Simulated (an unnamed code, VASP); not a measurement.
# KF in VASP and in the unnamed code

```
K F
1.0
     4.48500    0.00000    0.00000
    -2.24250    3.88413    0.00000
     0.00000    0.00000    5.27130
K F
2 2
Direct
  0.33333 0.66667 0.93750
  0.66667 0.33333 0.43750
  0.33333 0.66667 0.43750
  0.66667 0.33333 0.93750
```

Alike in both runs: task single point; functional r2SCAN; k mesh 6 × 6 × 6; no spin polarisation.

```csv
,VASP,unnamed code
version,VASP 6.6.1,unnamed code
potentials or method,"VASP PAW PBE potentials, release 64 (K_sv, F)","plane waves, PAW"
plane-wave cutoff (eV),520,500
occupations,"gaussian, width 0.01 eV",fixed
valence electrons in the cell,32,32
```

```tsv
	VASP	unnamed code	unnamed code less VASP
gap on the k mesh at the Fermi level (eV)	5.95	5.96	+0.007
pressure (GPa)	0.0	0.0	+0.02
```

VASP's potentials were made for PBE, not for r2SCAN.

How long it took:

|  | VASP | unnamed code |
| --- | --- | --- |
| wall time | not given | 9.7 s |
| run on | 1 core | 2 threads |
| processor | Intel Xeon 8259CL | Arm Neoverse N1 |
| launch command | `mpirun -np 1 vasp_std > vasp.out` | `dft run input.yaml --threads 2 --pin off --max-ram 2211MiB --backend cpu --events-out ev --progress --plain --runs-dir out` |

Each run was timed once on a host shared with other jobs, which can slow it. A run may also have computed things that aren't shown. The unnamed code was a development build. These times show the scale of the cost.
